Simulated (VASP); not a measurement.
# Mn (Pm-3m) in VASP: notebook, part 2 of 2

VASP 6.6.1. Earlier steps stand in the parts before.

## (4) Single point, PBE, collinear spin, antiferromagnetic start

INCAR reads:

```
PREC = Accurate
ENCUT = 520
EDIFF = 1E-6
ISMEAR = -1
SIGMA = 0.05
LREAL = F
LASPH = T
NELM = 150
ALGO = Normal
ISIF = 2
LWAVE = F
LCHARG = F
ISPIN = 2
MAGMOM = 2.226 -2.226
LORBIT = 11
LMAXMIX = 4
GGA = PE
NBANDS = 24
```

KPOINTS reads:

```
regular mesh
0
Gamma
  19 19 19
```

POSCAR reads:

```
Mn
1.0
    0.0000000000      2.3731139387      2.3731139387
    2.3731139387      0.0000000000      2.3731139387
    2.3731139387      2.3731139387      0.0000000000
Mn
2
Direct
    0.0000000000      0.0000000000      0.0000000000
    0.5000000000      0.5000000000      0.5000000000
```

Potentials or basis: VASP PAW PBE potentials, release 64 (Mn_pv).

Launch:

```console
cat potpaw_PBE.64/Mn_pv/POTCAR > POTCAR
mpirun -np 1 vasp_std > vasp.out
```

OUTCAR:

```text
PREC = Accurate
   ENCUT = 520
   EDIFF = 1E-6
   ISMEAR = -1
   LREAL = F
   LASPH = T
   NELM = 150
   ISIF = 2
   ISPIN = 2
   LORBIT = 11
   GGA = PE

 ion  position               nearest neighbor table
   1  0.000  0.000  0.000-   2 2.37   2 2.37   2 2.37   2 2.37   2 2.37   2 2.37
   2  0.500  0.500  0.500-   1 2.37   1 2.37   1 2.37   1 2.37   1 2.37   1 2.37

  LATTYP: Found a face centered cubic cell.
 ALAT       =     4.7462278774

  Lattice vectors:

 A1 = (   0.0000000000,   2.3731139387,   2.3731139387)
 A2 = (   2.3731139387,   0.0000000000,   2.3731139387)
 A3 = (   2.3731139387,   2.3731139387,   0.0000000000)

Analysis of symmetry for initial positions (statically):
=====================================================================
 Subroutine PRICEL returns following result:

  LATTYP: Found a simple cubic cell.
 ALAT       =     2.3731139387
[... 12 lines left out ...]
 Subroutine GETGRP returns: Found 48 space group operations
 (whereof 48 operations were pure point group operations)
 out of a pool of 48 trial point group operations.

The static configuration has the point symmetry O_h .

Analysis of symmetry for dynamics (positions and initial velocities):
=====================================================================
 Subroutine PRICEL returns following result:

  LATTYP: Found a simple cubic cell.
 ALAT       =     2.3731139387
[... 12 lines left out ...]
 Subroutine GETGRP returns: Found 48 space group operations
 (whereof 48 operations were pure point group operations)
 out of a pool of 48 trial point group operations.

The dynamic configuration has the point symmetry O_h .

Analysis of structural, dynamic, and magnetic symmetry:
=====================================================================
 Subroutine PRICEL returns following result:

  LATTYP: Found a simple cubic cell.
 ALAT       =     2.3731139387
[... 12 lines left out ...]
 Subroutine GETGRP returns: Found 48 space group operations
 (whereof 48 operations were pure point group operations)
 out of a pool of 48 trial point group operations.

[... 134 lines left out ...]
   NGX = 13   NGY = 13   NGZ = 13

 number of electron      26.0000000 magnetization      -0.0000000

 number of electron      25.9999991 magnetization       0.0000000

 Free energy of the ion-electron system (eV)
  ---------------------------------------------------
  ext. energy  EPLUGINS =         0.00000000
  ---------------------------------------------------
  free energy    TOTEN  =       -16.62765053 eV

  energy without entropy =      -16.61343950  energy(sigma->0) =      -16.62054502

 E-fermi :   8.3860     XC(G=0): -12.5844

 val. band max:        8.3848074148   @ k =  -0.3158   0.3684   0.0526
 cond. band min:       8.4007803485   @ k =  -0.3684   0.3684   0.0526
 fundamental gap:      0.0159729337
 Fermi energy:         8.3859680727

 spin component 1

 k-point     1 :       0.0000    0.0000    0.0000
  band No.  band energies     occupation
      1     -40.9607      1.00000
      2     -40.9607      1.00000
      3     -40.9607      1.00000
      4     -38.4422      1.00000
      5     -38.4422      1.00000
      6     -38.4422      1.00000
[... 637 lines left out ...]
     23      23.6864      0.00000
     24      25.8475      0.00000

 [... further k-points ...]

 spin component 2

 k-point     1 :       0.0000    0.0000    0.0000
  band No.  band energies     occupation
      1     -40.9607      1.00000
      2     -40.9607      1.00000
      3     -40.9607      1.00000
      4     -38.4422      1.00000
      5     -38.4422      1.00000
      6     -38.4422      1.00000
[... 637 lines left out ...]
     23      23.6864      0.00000
     24      25.8475      0.00000

 [... further k-points ...]
[... 5 lines left out ...]
  --------------------------------------------------------------------------------------
  -------------------------------------------------------------------------------------
  Total        0.0524242      0.0524242      0.0524242      0.0000000     -0.0000000      0.0000000
  in kB        3.1423623      3.1423623      3.1423623      0.0000000     -0.0000000      0.0000000
  external PRESSURE =       3.1423623 kB  Pullay stress =       0.0000000 kB

 VOLUME and BASIS-vectors are now :
 -----------------------------------------------------------------------------
  energy-cutoff  :      520.00
  volume of cell :       26.73
      direct lattice vectors                 reciprocal lattice vectors
     0.000000000  2.373113939  2.373113939    -0.210693634  0.210693634  0.210693634
     2.373113939  0.000000000  2.373113939     0.210693634 -0.210693634  0.210693634
     2.373113939  2.373113939  0.000000000     0.210693634  0.210693634 -0.210693634

 POSITION                                       TOTAL-FORCE (eV/Angst)
 -----------------------------------------------------------------------------------
      0.00000      0.00000      0.00000        -0.000000      0.000000     -0.000000
      2.37311      2.37311      2.37311         0.000000     -0.000000      0.000000
 -----------------------------------------------------------------------------------
    total drift:                                0.000000      0.000000      0.000000

  FREE ENERGIE OF THE ION-ELECTRON SYSTEM (eV)
  ---------------------------------------------------
  free  energy   TOTEN  =       -16.6276505293 eV

  energy  without entropy=      -16.6134395013  energy(sigma->0) =      -16.62054502

 total charge

# of ion       s       p       d       tot
------------------------------------------
    1        0.411   6.274   5.135  11.820
    2        0.411   6.274   5.135  11.820
--------------------------------------------------
tot          0.822  12.548  10.269  23.640

 magnetization (x)

# of ion       s       p       d       tot
------------------------------------------
    1        0.039   0.019   2.303   2.361
    2       -0.039  -0.019  -2.303  -2.361
--------------------------------------------------
tot         -0.000   0.000   0.000   0.000
```

OSZICAR:

```text
N       E                     dE             d eps       ncg     rms          rms(c)
DAV:   1     0.257704146552E+03    0.25770E+03   -0.14894E+04 21584   0.143E+03
DAV:   2    -0.810495899291E+01   -0.26581E+03   -0.25453E+03 21584   0.397E+02
DAV:   3    -0.184280625070E+02   -0.10323E+02   -0.10274E+02 23920   0.903E+01
DAV:   4    -0.185329378798E+02   -0.10488E+00   -0.10487E+00 23904   0.883E+00
DAV:   5    -0.185349769769E+02   -0.20391E-02   -0.20390E-02 24560   0.125E+00    0.144E+01
DAV:   6    -0.166381083971E+02    0.18969E+01   -0.78676E+00 22120   0.356E+01    0.745E+00
DAV:   7    -0.166113136648E+02    0.26795E-01   -0.55539E-01 21936   0.931E+00    0.314E+00
DAV:   8    -0.166267104017E+02   -0.15397E-01   -0.42749E-02 25176   0.139E+00    0.129E+00
DAV:   9    -0.166268247129E+02   -0.11431E-03   -0.56020E-02 24952   0.136E+00    0.322E-01
DAV:  10    -0.166274487812E+02   -0.62407E-03   -0.28657E-03 23024   0.462E-01    0.196E-01
DAV:  11    -0.166276312719E+02   -0.18249E-03   -0.12047E-03 24336   0.273E-01    0.688E-02
DAV:  12    -0.166276497804E+02   -0.18509E-04   -0.43873E-05 22840   0.676E-02    0.160E-02
DAV:  13    -0.166276505293E+02   -0.74886E-06   -0.26352E-06 23624   0.124E-02
   1 F= -.16627651E+02 E0= -.16620545E+02  d E =-.142110E-01  mag=    -0.0000
```

stdout:

```text
POSCAR found type information on POSCAR Mn
 POSCAR found :  1 types and       2 ions
 scaLAPACK will be used
 LDA part: xc-table for (Slater+PW92), standard interpolation
 POSCAR, INCAR and KPOINTS ok, starting setup
 FFT: planning ... GRIDC
 FFT: planning ... GRID_SOFT
 FFT: planning ... GRID
 WAVECAR not read
 entering main loop
```

It took 2.4 min on 1 thread of Intel Xeon 6975P-C (Granite Rapids), shared host; peak memory 0.31 GiB.

What came out:

- Free energy: -16.6277 eV
- Pressure: 0.3 GPa
- Band gap on the k mesh: zero (filled and empty bands overlap)
- Net moment: 0.00 μB per cell
- Site moments: Mn +2.36, -2.36 μB
- Valence electrons inside the program's atomic spheres: Mn 11.82

Caveat: the antiferromagnetic order is the one typed at the start, and another may lie lower.

## (5) The runs side by side

| level | spin | cell | k mesh | smearing | grid for exact exchange (PRECFOCK) | share of exact exchange | screening parameter | gap on the mesh (eV) | pressure (GPa) | moment (μB) |
| --- | --- | --- | --- | --- | --- | --- | --- | --- | --- | --- |
| HSE06 | collinear, antiferromagnetic start | a = 3.356 Å, angles 60.0°, 2 atoms, atomic positions A | 6 × 6 × 6 | fermi-dirac 0.1 eV | Normal | 0.25 | 0.2079 1/Å | none | 35.8 | 0.00 |
| PBE | collinear, ferromagnetic start | a = 2.287 Å, 1 atom, atomic positions B | 22 × 22 × 22 | fermi-dirac 0.05 eV | - | - | - | none | -1.2 | 0.00 |
| PBE | collinear, antiferromagnetic start | a = 3.356 Å, angles 60.0°, 2 atoms, atomic positions A | 19 × 19 × 19 | fermi-dirac 0.05 eV | - | - | - | none | 0.3 | 0.00 |

Alike in all rows: task single point; potentials or basis VASP PAW PBE potentials, release 64 (Mn_pv); cutoff (eV) 520.

Caveats: some runs use coarse meshes; the antiferromagnetic order is the one typed at the start, and another may lie lower (at least some runs); the PAW data sets were made with another functional, which shifts forces and pressure a little (at least some runs).

Absolute energies hang on the potentials; compare differences alone.

The gap in the log of VASP goes by the Fermi energy; the results here count the filled bands.